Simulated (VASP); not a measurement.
Set up this calculation in VASP 6.6.1, as the native input.

- Task: relaxation of cell and atoms
- Functional: PBEsol
- Potentials or basis: VASP PAW PBE potentials, release 64 (Fe)
- Cutoff: 600 eV
- k mesh: 18 × 18 × 12
- Occupations: gaussian, width 0.1 eV
- Spin: no spin polarisation
- Dipole correction: no
- Further INCAR settings: ALGO = Fast; EDIFF = 1e-06; IBRION = 2; EDIFFG = -0.01; NSW = 80; ISIF = 3

The structure of Fe lies in POSCAR:

```
Fe
1.0
    2.4295156967      0.0000000000      0.0000000000
   -1.2147578483      2.1040223122      0.0000000000
    0.0000000000      0.0000000000      3.8394765837
Fe
2
Direct
    0.3333333333      0.6666666667      0.2500000000
    0.6666666667      0.3333333333      0.7500000000
```

This isn't the form of Fe at room conditions, which is bcc.

One way to write it, as run:

INCAR

```
SYSTEM = Fe
ALGO     = Fast           ! electronic algorithm
EDIFF    = 1E-6           ! SCF threshold, eV
EDIFFG   = -0.01          ! ionic threshold
ENCUT    = 600            ! plane-wave cutoff, eV
GGA      = PS             ! functional
IBRION   = 2              ! ionic algorithm
ISIF     = 3              ! what is computed and relaxed
ISMEAR   = 0              ! smearing method
LASPH    = .TRUE.         ! aspherical terms in the spheres
LCHARG   = .FALSE.        ! write CHGCAR
LREAL    = .FALSE.        ! projectors in reciprocal space
LWAVE    = .FALSE.        ! write WAVECAR
NELM     = 80             ! most SCF steps
NSW      = 80             ! ionic steps
PREC     = Accurate       ! precision mode
SIGMA    = 0.1            ! smearing width, eV
```

KPOINTS

```
k-points
0
G
  18 18 12
  0 0 0
```

Potentials or basis: VASP PAW PBE potentials, release 64 (Fe).

Run with:

```bash
$ cat potpaw_PBE.64/Fe/POTCAR > POTCAR
$ mpirun -np 1 vasp_std > vasp.out
```

Results of the run:

```yaml
Relaxed_volume: 9.80 Å³/atom
Relaxed_cell: a = 2.428 Å, b = 2.428 Å, c = 3.838 Å, α = 90.00°, β = 90.00°, γ = 120.00°
Space_group_after_relaxing_to_0.1_Å: P6_3/mmc (No. 194)
Energy_gained_by_relaxing: 0.0 meV/atom
Ionic_steps: 6
Pressure_after_relaxing: 0.0 GPa
Band_gap_on_the_k_mesh: zero (bands 8 and 9 overlap by 2.05 eV)
```

Caveat: the PAW data sets were made with another functional, which shifts forces and pressure a little; the run has no spin polarisation.

Wall time 4.5 min on 1 thread of AMD EPYC 7R13, with other jobs on the host, peak memory 0.17 GiB.
